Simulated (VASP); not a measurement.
# Mn2Al2Cu (P6/mmm) in VASP: a series of runs, part 2 of 2

VASP 6.6.1. The steps go on from the part before.

### 3 Single point, PBE, collinear spin, antiferromagnetic start

This run uses another cell than the first one, of 15.37 Å³/atom.

INCAR

```
SYSTEM = Mn2Al2Cu
PREC     = Accurate       ! precision mode
ENCUT    = 520            ! plane-wave cutoff, eV
EDIFF    = 1E-6           ! SCF threshold, eV
ISMEAR   = 0              ! smearing method
SIGMA    = 0.1            ! smearing width, eV
LREAL    = .FALSE.        ! projectors in reciprocal space
LASPH    = .TRUE.         ! aspherical terms in the spheres
NELM     = 150            ! most SCF steps
ALGO     = Fast           ! electronic algorithm
ISIF     = 2              ! what is computed and relaxed
LWAVE    = .FALSE.        ! write WAVECAR
LCHARG   = .FALSE.        ! write CHGCAR
ISPIN    = 2              ! spin polarisation
MAGMOM   = 4 -4 0 0 0     ! initial moments
LORBIT   = 11             ! projections on sites
LMAXMIX  = 4              ! l up to which the mixer works
GGA      = PE             ! functional
NBANDS   = 34             ! bands
```

KPOINTS

```
regular mesh
0
G
  6 6 4
  0 0 0
```

POSCAR

```
Mn2Al2Cu
1.0
    4.0325215000      0.0000000000      0.0000000000
   -2.0162607500      3.4922660600      0.0000000000
    0.0000000000      0.0000000000      5.4560472200
Mn Al Cu
2 2 1
Direct
    0.3333333300      0.6666666700      0.0000000000
    0.6666666700      0.3333333300      0.0000000000
    0.0000000000      0.0000000000      0.1586166500
    0.0000000000      0.0000000000      0.8413833500
    0.0000000000      0.0000000000      0.5000000000
```

Potentials or basis: VASP PAW PBE potentials, release 64 (Mn_pv, Al, Cu).

On the command line:

```sh
> cat potpaw_PBE.64/Mn_pv/POTCAR potpaw_PBE.64/Al/POTCAR potpaw_PBE.64/Cu/POTCAR > POTCAR
> mpirun -np 1 vasp_std > vasp.out
```

Run time: 4.4 min. Hardware: 1 thread of Intel Xeon 8259CL, shared host; peak memory 0.27 GiB.

The run converged. Its results:

| Quantity | Value |
| --- | --- |
| Free energy | -18.1789 eV |
| Pressure | 48.5 GPa |
| Largest force | 10.203 eV/Å |
| Net moment | 0.00 μB per cell |
| Site moments | Mn +1.73, -1.73; Al +0.00; Cu +0.00 μB |
| Valence electrons inside the program's atomic spheres | Mn 11.98; Al 1.16; Cu 10.31 |

Forces in eV/Å, atoms in the order of the input:
```
Mn    0.000   0.000   0.000
Mn    0.000   0.000   0.000
Al    0.000   0.000  10.203
Al    0.000   0.000 -10.203
Cu    0.000   0.000   0.000
```

Stress tensor (GPa, compression positive):
```
 10.37   0.00   0.00
  0.00  10.37   0.00
  0.00   0.00 124.68
```

Levels at points of the mesh, in eV from the Fermi level:
Spin up:
```
           k point  band 17  band 18  band 19  band 20  band 21  band 22  band 23  band 24  band 25  band 26
(0.00, 0.00, 0.00)    -2.18    -2.18    -1.27    -1.27    -0.78    -0.03    -0.03     1.06     4.14     4.14
(0.50, 0.00, 0.00)    -2.48    -2.33    -1.53    -1.20    -0.90     0.27     0.36     0.46     0.99     1.07
(0.00, 0.00, 0.50)    -2.14    -2.14    -1.26    -1.26    -0.22    -0.22     0.30     2.76     3.25     4.46
(0.50, 0.00, 0.50)    -2.82    -2.46    -1.76    -0.86    -0.47     0.07     0.38     0.42     0.75     1.07
```
Spin down:
```tsv
k point	band 17	band 18	band 19	band 20	band 21	band 22	band 23	band 24	band 25	band 26
(0.00, 0.00, 0.00)	-2.18	-2.18	-1.27	-1.27	-0.78	-0.03	-0.03	1.06	4.14	4.14
(0.50, 0.00, 0.00)	-2.48	-2.33	-1.53	-1.20	-0.90	0.27	0.36	0.46	0.99	1.07
(0.00, 0.00, 0.50)	-2.14	-2.14	-1.26	-1.26	-0.22	-0.22	0.30	2.76	3.25	4.46
(0.50, 0.00, 0.50)	-2.82	-2.46	-1.76	-0.86	-0.47	0.07	0.38	0.42	0.75	1.07
```

Caveat: the stress differs along the axes, from 10 to 125 GPa; the antiferromagnetic order is the one typed at the start, and another may lie lower; forces of over 1 eV/Å act on the atoms, so gaps and moduli don't describe the material at rest.

### 4 Single point, PBE, collinear spin, antiferromagnetic start

INCAR

```
ALGO = Normal
EDIFF = 1E-6
ENCUT = 520
GGA = PE
ISIF = 2
ISMEAR = 0
ISPIN = 2
LASPH = T
LCHARG = F
LMAXMIX = 4
LORBIT = 11
LREAL = F
LWAVE = F
MAGMOM = 4 -4 0 0 0
NBANDS = 34
NELM = 150
PREC = Accurate
SIGMA = 0.1
```

KPOINTS

```
k-points
0
Gamma
  6 6 4
```

POSCAR

```
Mn2Al2Cu
1.0
    3.6270600102      0.0000000000      0.0000000000
   -1.8135300051      3.1411261099      0.0000000000
    0.0000000000      0.0000000000      8.2245526121
Mn Al Cu
2 2 1
Direct
    0.3333333333      0.6666666667      0.0000000000
    0.6666666667      0.3333333333      0.0000000000
    0.0000000000      0.0000000000      0.2059459284
    0.0000000000      0.0000000000      0.7940540716
    0.0000000000      0.0000000000      0.5000000000
```

On the command line:

```sh
> cat potpaw_PBE.64/Mn_pv/POTCAR potpaw_PBE.64/Al/POTCAR potpaw_PBE.64/Cu/POTCAR > POTCAR
> mpirun -np 1 vasp_std > vasp.out
```

It took 6.2 min on 1 thread of Intel Xeon 8259CL, shared host; peak memory 0.31 GiB.

The run converged. Its results:

```
Free energy                                           : -26.7022 eV
Pressure                                              : 0.1 GPa
Largest force                                         : 0.030 eV/Å
Net moment                                            : 0.00 μB per cell
Valence electrons inside the program's atomic spheres : Mn 12.18; Al 0.76; Cu 9.87
```

Forces on the atoms (eV/Å):
```
Mn   0.000  0.000  0.000
Mn   0.000  0.000  0.000
Al   0.000  0.000 -0.030
Al   0.000  0.000  0.030
Cu   0.000  0.000  0.000
```

Stress tensor (GPa, compression positive):
```
0.17 0.00 0.00
0.00 0.17 0.00
0.00 0.00 0.02
```

Levels at points of the mesh, in eV from the Fermi level:
Spin up:
| k point | band 18 | band 19 | band 20 | band 21 | band 22 | band 23 | band 24 | band 25 |
| --- | --- | --- | --- | --- | --- | --- | --- | --- |
| (0.00, 0.00, 0.00) | -1.41 | -1.41 | -1.03 | -1.03 | 0.23 | 0.23 | 0.67 | 0.69 |
| (0.50, 0.00, 0.00) | -1.55 | -1.18 | -0.70 | -0.37 | -0.06 | 1.15 | 1.23 | 1.33 |
| (0.00, 0.00, 0.50) | -1.41 | -1.41 | -1.04 | -1.04 | -0.60 | 0.23 | 0.23 | 0.69 |
| (0.50, 0.00, 0.50) | -1.58 | -1.18 | -0.75 | -0.52 | 0.55 | 0.68 | 1.16 | 1.60 |
Spin down:
| k point | band 18 | band 19 | band 20 | band 21 | band 22 | band 23 | band 24 | band 25 |
| --- | --- | --- | --- | --- | --- | --- | --- | --- |
| (0.00, 0.00, 0.00) | -1.41 | -1.41 | -1.03 | -1.03 | 0.23 | 0.23 | 0.67 | 0.69 |
| (0.50, 0.00, 0.00) | -1.55 | -1.18 | -0.70 | -0.37 | -0.06 | 1.15 | 1.23 | 1.33 |
| (0.00, 0.00, 0.50) | -1.41 | -1.41 | -1.04 | -1.04 | -0.60 | 0.23 | 0.23 | 0.69 |
| (0.50, 0.00, 0.50) | -1.58 | -1.18 | -0.75 | -0.52 | 0.55 | 0.68 | 1.16 | 1.60 |

Caveat: atoms lie so close that the PAW spheres overlap strongly, which falsifies energies and pressures; the moments typed at the start vanished in this run.

### 5 Relaxation of cell and atoms, PBE

INCAR

```
SYSTEM = Mn2Al2Cu
ALGO     = Fast           ! electronic algorithm
EDIFF    = 1E-6           ! SCF threshold, eV
EDIFFG   = -0.01          ! ionic threshold
ENCUT    = 600            ! plane-wave cutoff, eV
GGA      = PE             ! functional
IBRION   = 2              ! ionic algorithm
ISIF     = 3              ! what is computed and relaxed
ISMEAR   = 0              ! smearing method
LASPH    = .True.         ! aspherical terms in the spheres
LCHARG   = .False.        ! write CHGCAR
LREAL    = .False.        ! projectors in reciprocal space
LWAVE    = .False.        ! write WAVECAR
NELM     = 60             ! most SCF steps
NSW      = 100            ! ionic steps
PREC     = Accurate       ! precision mode
SIGMA    = 0.1            ! smearing width, eV
```

KPOINTS

```
k-points
0
Gamma
  12 12 6
  0 0 0
```

POSCAR is that of step 4.

On the command line:

```sh
> cat potpaw_PBE.64/Mn_pv/POTCAR potpaw_PBE.64/Al/POTCAR potpaw_PBE.64/Cu/POTCAR > POTCAR
> mpirun -np 1 vasp_std > vasp.out
```

Wall time 24 min (1 thread of Intel Xeon 8259CL, shared host); peak memory 0.42 GiB.

Results (log left out):

| Item | Value |
| --- | --- |
| Free energy | -26.7017 eV |
| Relaxed volume | 18.77 Å³/atom |
| Relaxed cell | a = 3.629 Å, b = 3.629 Å, c = 8.226 Å, α = 90.00°, β = 90.00°, γ = 120.00° |
| Space group after relaxing (to 0.1 Å) | P6/mmm (No. 191) |
| Energy gained by relaxing | 0.0 meV/atom |
| Ionic steps | 3 |
| Pressure after relaxing | 0.0 GPa |
| Largest force after relaxing | 0.009 eV/Å |
| Band gap on the k mesh | zero (an odd number of electrons rules out a gap without spin polarisation) |

Forces on the atoms (eV/Å):
```
Mn   0.000  0.000  0.000
Mn   0.000  0.000  0.000
Al   0.000  0.000 -0.009
Al   0.000  0.000  0.009
Cu   0.000  0.000  0.000
```

Final structure:
```
Mn Al Cu
1.0
     3.62922    0.00000    0.00000
    -1.81461    3.14300    0.00000
     0.00000    0.00000    8.22578
Mn Al Cu
2 2 1
Direct
  0.33333 0.66667 0.00000
  0.66667 0.33333 0.00000
  0.00000 0.00000 0.20594
  0.00000 0.00000 0.79406
  0.00000 0.00000 0.50000
```

Levels at points of the mesh, in eV from the Fermi level:
```csv
k point,band 20,band 21,band 22,band 23,band 24,band 25
"(0.00, 0.00, 0.00)",-1.04,-1.04,0.22,0.22,0.66,0.67
"(0.50, 0.00, 0.00)",-0.71,-0.38,-0.07,1.14,1.22,1.32
"(0.00, 0.00, 0.50)",-1.04,-1.04,-0.61,0.21,0.21,0.67
"(0.50, 0.00, 0.50)",-0.76,-0.52,0.54,0.66,1.14,1.59
```

Caveat: atoms lie so close that the PAW spheres overlap strongly, which falsifies energies and pressures; the run has no spin polarisation. Spin polarisation is off, so any magnetic state and its effect on volume and gap are missing.

### 6 Overview

| task | spin | cell | k mesh | cutoff (eV) | gap on the mesh (eV) | pressure (GPa) | largest force (eV/Å) |
| --- | --- | --- | --- | --- | --- | --- | --- |
| single point | off | a = 3.621, b = 3.621, c = 8.236 Å, angles 90.0, 90.0, 120.0°, 5 atoms, atomic positions A | 12 × 12 × 6 | 520 | none | 0.2 | 0.02 |
| single point | collinear, antiferromagnetic start | a = 4.033, b = 4.033, c = 5.456 Å, angles 90.0, 90.0, 120.0°, 5 atoms, atomic positions B | 6 × 6 × 4 | 520 | none | 48.5 | 10.20 |
| relaxation of cell and atoms | off | relaxed from a = 3.627, b = 3.627, c = 8.225 Å, angles 90.0, 90.0, 120.0°, 5 atoms, atomic positions C | 12 × 12 × 6 | 600 | none | 0.0 | 0.01 |

Alike in all rows: level PBE; potentials or basis VASP PAW PBE potentials, release 64 (Mn_pv, Al, Cu); smearing gaussian 0.1 eV.

Caveats: atoms lie so close that the PAW spheres overlap strongly, which falsifies energies and pressures (at least some runs); the stress differs along the axes, from 10 to 125 GPa (at least some runs); the antiferromagnetic order is the one typed at the start, and another may lie lower (at least some runs); forces of over 1 eV/Å act on the atoms, so gaps and moduli don't describe the material at rest (at least some runs).

Total energies depend on the potentials used, so only differences within one code and one set of settings carry meaning.
